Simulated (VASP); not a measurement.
# KF (Fm-3m) in VASP: notebook

The runs below take KF through single point, with r2SCAN.

Everything below comes from runs of VASP 6.6.1. Logs are shortened: lines on timing, memory, paths and dates and some standing lists are left out, and cuts for length are marked.

### 1 The cell of the first run

The structure is cubic, space group Fm-3m (No. 225). The conventional cell has a = 5.209 Å, b = 5.209 Å, c = 5.209 Å, α = 90.00°, β = 90.00°, γ = 90.00°. Within 3.4 Å of K (site symmetry m-3m) lie 6 F at 2.60 Å. F (site symmetry m-3m) has 6 K at 2.60 Å within 3.4 Å.

### 2 Single point, r2SCAN (17.67 Å³/atom)

Contents of POSCAR:

```
KF
1.0
    0.0000000000      2.6046808237      2.6046808237
    2.6046808237      0.0000000000      2.6046808237
    2.6046808237      2.6046808237      0.0000000000
K F
1 1
Direct
    0.0000000000      0.0000000000      0.0000000000
    0.5000000000      0.5000000000      0.5000000000
```

Contents of INCAR.step1:

```
PREC = Accurate
ENCUT = 660
ISMEAR = 0
SIGMA = 0.01
LREAL = F
LASPH = T
NELM = 120
NBANDS = 15
GGA = PE
ALGO = Normal
EDIFF = 1E-5
LWAVE = T
LCHARG = F
GGA_COMPAT = F
```

Contents of INCAR.step2:

```
PREC = Accurate
ENCUT = 660
EDIFF = 1E-6
ISMEAR = 0
SIGMA = 0.01
LREAL = F
LASPH = T
NELM = 120
ALGO = Normal
ISIF = 2
LWAVE = F
LCHARG = F
METAGGA = R2SCAN
LMIXTAU = T
NBANDS = 15
ISTART = 1
GGA_COMPAT = F
```

Contents of KPOINTS:

```
regular mesh
0
Gamma
  8 8 8
```

Potentials or basis: VASP PAW PBE potentials, release 64 (K_sv, F).

On the command line:

```bash
> cat potpaw_PBE.64/K_sv/POTCAR potpaw_PBE.64/F/POTCAR > POTCAR
> cp INCAR.step1 INCAR
> mpirun -np 1 vasp_std > vasp.out
> cp INCAR.step2 INCAR
> mpirun -np 1 vasp_std > vasp.out
```

OUTCAR:

```text
PREC = Accurate
   ENCUT = 660
   EDIFF = 1E-6
   ISMEAR = 0
   LREAL = F
   LASPH = T
   NELM = 120
   ISIF = 2
   METAGGA = R2SCAN
   ISTART = 1

 ion  position               nearest neighbor table
   1  0.000  0.000  0.000-   2 2.60   2 2.60   2 2.60   2 2.60   2 2.60   2 2.60
   2  0.500  0.500  0.500-   1 2.60   1 2.60   1 2.60   1 2.60   1 2.60   1 2.60

  LATTYP: Found a face centered cubic cell.
 ALAT       =     5.2093616474

  Lattice vectors:

 A1 = (   0.0000000000,   2.6046808237,   2.6046808237)
 A2 = (   2.6046808237,   0.0000000000,   2.6046808237)
 A3 = (   2.6046808237,   2.6046808237,   0.0000000000)

Analysis of symmetry for initial positions (statically):
=====================================================================
 Subroutine PRICEL returns:
 Original cell was already a primitive cell.

 Routine SETGRP: Setting up the symmetry group for a
 face centered cubic supercell.

 Subroutine GETGRP returns: Found 48 space group operations
 (whereof 48 operations were pure point group operations)
 out of a pool of 48 trial point group operations.

The static configuration has the point symmetry O_h .

Analysis of symmetry for dynamics (positions and initial velocities):
=====================================================================
 Subroutine PRICEL returns:
 Original cell was already a primitive cell.

 Routine SETGRP: Setting up the symmetry group for a
 face centered cubic supercell.

 Subroutine GETGRP returns: Found 48 space group operations
 (whereof 48 operations were pure point group operations)
 out of a pool of 48 trial point group operations.

The dynamic configuration has the point symmetry O_h .

 Subroutine INISYM returns: Found 48 space group operations
 (whereof 48 operations are pure point group operations),
 and found     1 'primitive' translations

----------------------------------------------------------------------------------------

                                     Primitive cell

  volume of cell :      35.3422

  direct lattice vectors                    reciprocal lattice vectors
     0.000000000  2.604680824  2.604680824    -0.191962100  0.191962100  0.191962100
     2.604680824  0.000000000  2.604680824     0.191962100 -0.191962100  0.191962100
     2.604680824  2.604680824  0.000000000     0.191962100  0.191962100 -0.191962100

  length of vectors
     3.683574947  3.683574947  3.683574947     0.332488110  0.332488110  0.332488110
[... 90 lines left out ...]
   TEBEG  =    0.0;   TEEND  =   0.0 temperature during run
   PSTRESS=    0.0 pullay stress
   NELECT =      16.0000    total number of electrons
   NUPDOWN=      -1.0000    fix difference up-down
   EMIN   =  10.00;   EMAX   =-10.00  energy-range for DOS
   EFERMI =   0.00;   METHOD = LEGACY
   ISMEAR =     0;   SIGMA  =   0.01  broadening in eV -4-tet -1-fermi 0-gaus
   EFERMI_NEDOS =   21; number of points for ismear=-14 and -15
   IALGO  =     38    algorithm
   IMIX   =      4    mixing-type and parameters
     AMIX     =   0.40;   BMIX     =  1.00
     AMIX_MAG =   1.60;   BMIX_MAG =  1.00
  volume/ion in A,a.u.               =      17.67       119.25
  Fermi-wavevector in a.u.,A,eV,Ry     =   1.257044  2.375468 21.499360  1.580158
  Thomas-Fermi vector in A             =   2.390722
   LORBIT       =      0    0 simple, 1 ext, 2 COOP (PROOUT), +10 PAW based schemes
   METAGGA = R2SCAN    functional components
   LHFCALC =     F    Hartree Fock is set to
   AEXX    =    0.0000 exact exchange contribution
   IVDW    =     0    specifies the selected vdW correction
   LEPSILON=     F    determine dielectric tensor
   LRPA    =     F    only Hartree local field effects (RPA)
 non-spin polarized calculation
 Gauss-broadening in eV      SIGMA  =   0.01
  energy-cutoff  :      660.00
  volume of cell :       35.34
 maximum number of plane-waves:      1380
   NGX = 15   NGY = 15   NGZ = 15

 number of electron      16.0000005 magnetization

 Free energy of the ion-electron system (eV)
  ---------------------------------------------------
  ext. energy  EPLUGINS =         0.00000000
  ---------------------------------------------------
  free energy    TOTEN  =       -14.95739939 eV

  energy without entropy =      -14.95739939  energy(sigma->0) =      -14.95739939

 E-fermi :  -3.0901     XC(G=0):  -9.2877

 val. band max:       -3.1432761466   @ k =   0.0000   0.0000   0.0000
 cond. band min:       4.1184139952   @ k =   0.0000   0.0000   0.0000
 fundamental gap:      7.2616901418
 Fermi energy:        -3.0901396947

 k-point     1 :       0.0000    0.0000    0.0000
  band No.  band energies     occupation
      1     -30.0582      2.00000
      2     -22.9703      2.00000
      3     -12.4796      2.00000
      4     -12.4796      2.00000
      5     -12.4796      2.00000
      6      -3.1433      2.00000
      7      -3.1433      2.00000
      8      -3.1433      2.00000
      9       4.1184      0.00000
     10       8.5173      0.00000
     11       8.5173      0.00000
     12       8.5173      0.00000
     13      10.4887      0.00000
     14      10.4887      0.00000
[... 401 lines left out ...]
      2     -23.0771      2.00000
      3     -12.8689      2.00000
      4     -12.7490      2.00000
      5     -12.5620      2.00000
      6      -3.7475      2.00000
      7      -3.4472      2.00000
      8      -3.4083      2.00000
      9       7.1713      0.00000
     10       7.9463      0.00000
     11       9.9071      0.00000
     12      10.8627      0.00000
     13      12.3177      0.00000
     14      13.4630      0.00000
     15      14.0748      0.00000

 [... further k-points ...]

------------------------ aborting loop because EDIFF is reached ----------------------------------------

  FORCE on cell =-STRESS in cart. coord.  units (eV):
  Direction    XX          YY          ZZ          XY          YZ          ZX
  --------------------------------------------------------------------------------------
  -------------------------------------------------------------------------------------
  Total        0.5612921      0.5612921      0.5612921      0.0000000     -0.0000000      0.0000000
  in kB       25.4452079     25.4452079     25.4452079      0.0000000     -0.0000000      0.0000000
  external PRESSURE =      25.4452079 kB  Pullay stress =       0.0000000 kB

 VOLUME and BASIS-vectors are now :
 -----------------------------------------------------------------------------
  energy-cutoff  :      660.00
  volume of cell :       35.34
      direct lattice vectors                 reciprocal lattice vectors
     0.000000000  2.604680824  2.604680824    -0.191962100  0.191962100  0.191962100
     2.604680824  0.000000000  2.604680824     0.191962100 -0.191962100  0.191962100
     2.604680824  2.604680824  0.000000000     0.191962100  0.191962100 -0.191962100

 POSITION                                       TOTAL-FORCE (eV/Angst)
 -----------------------------------------------------------------------------------
      0.00000      0.00000      0.00000        -0.000000     -0.000000     -0.000000
      2.60468      2.60468      2.60468         0.000000      0.000000      0.000000
 -----------------------------------------------------------------------------------
    total drift:                                0.000000     -0.000000      0.000000

  FREE ENERGIE OF THE ION-ELECTRON SYSTEM (eV)
  ---------------------------------------------------
  free  energy   TOTEN  =       -14.9573993851 eV

  energy  without entropy=      -14.9573993851  energy(sigma->0) =      -14.95739939
```

Run time: 55 s. Hardware: 1 thread of Intel Xeon 8481C, shared host; peak memory 0.19 GiB.

What came out:

```
Free energy            : -14.9574 eV
Pressure               : 2.5 GPa
Band gap on the k mesh : 7.26 eV
```

Caveat: the PAW data sets were made with another functional, which shifts forces and pressure a little. A k mesh can miss the band edges.

### 3 Single point, r2SCAN (19.93 Å³/atom)

This run uses another cell than the first one, of 19.93 Å³/atom.

Contents of POSCAR:

```
KF
1.0
    0.0000000000      2.7111102766      2.7111102766
    2.7111102766      0.0000000000      2.7111102766
    2.7111102766      2.7111102766      0.0000000000
K F
1 1
Direct
    0.0000000000      0.0000000000      0.0000000000
    0.5000000000      0.5000000000      0.5000000000
```

Contents of INCAR.step1:

```
SYSTEM = KF
  PREC = Accurate
  ENCUT = 660
  ISMEAR = 0
  SIGMA = 0.01
  LREAL = .False.
  LASPH = .True.
  NELM = 120
  NBANDS = 15
  GGA = PE
  ALGO = Normal
  EDIFF = 1E-5
  LWAVE = .True.
  LCHARG = .False.
  GGA_COMPAT = .False.
```

Contents of INCAR.step2:

```
SYSTEM = KF
  PREC = Accurate
  ENCUT = 660
  EDIFF = 1E-6
  ISMEAR = 0
  SIGMA = 0.01
  LREAL = .False.
  LASPH = .True.
  NELM = 120
  ALGO = Normal
  ISIF = 2
  LWAVE = .False.
  LCHARG = .False.
  METAGGA = R2SCAN
  LMIXTAU = .True.
  NBANDS = 15
  ISTART = 1
  GGA_COMPAT = .False.
```

Contents of KPOINTS:

```
Automatic mesh
0
Gamma
  8 8 8
  0 0 0
```

Potentials or basis: VASP PAW PBE potentials, release 64 (K_sv, F).

On the command line:

```bash
> cat potpaw_PBE.64/K_sv/POTCAR potpaw_PBE.64/F/POTCAR > POTCAR
> cp INCAR.step1 INCAR
> mpirun -np 1 vasp_std > vasp.out
> cp INCAR.step2 INCAR
> mpirun -np 1 vasp_std > vasp.out
```

It took 66 s on 1 thread of Intel Xeon 8481C, shared host; peak memory 0.2 GiB.

Results (log left out):

* Free energy: -14.9669 eV
* Pressure: -1.9 GPa
* Band gap on the k mesh: 6.61 eV

Levels at points of the mesh, in eV from the valence-band top:
```csv
k point,band 4,band 5,band 6,band 7,band 8,band 9,band 10,band 11,band 12,band 13
"(0.00, 0.00, 0.00)",-9.76,-9.76,0.00,0.00,0.00,6.61,11.33,11.33,11.33,13.14
"(0.50, 0.00, 0.00)",-9.80,-9.80,-0.72,-0.30,-0.30,9.50,10.92,12.72,12.72,15.00
"(0.50, 0.50, 0.00)",-9.94,-9.94,-0.22,-0.06,-0.06,8.73,10.98,12.07,14.40,14.86
```

Caveat: the PAW data sets were made with another functional, which shifts forces and pressure a little.
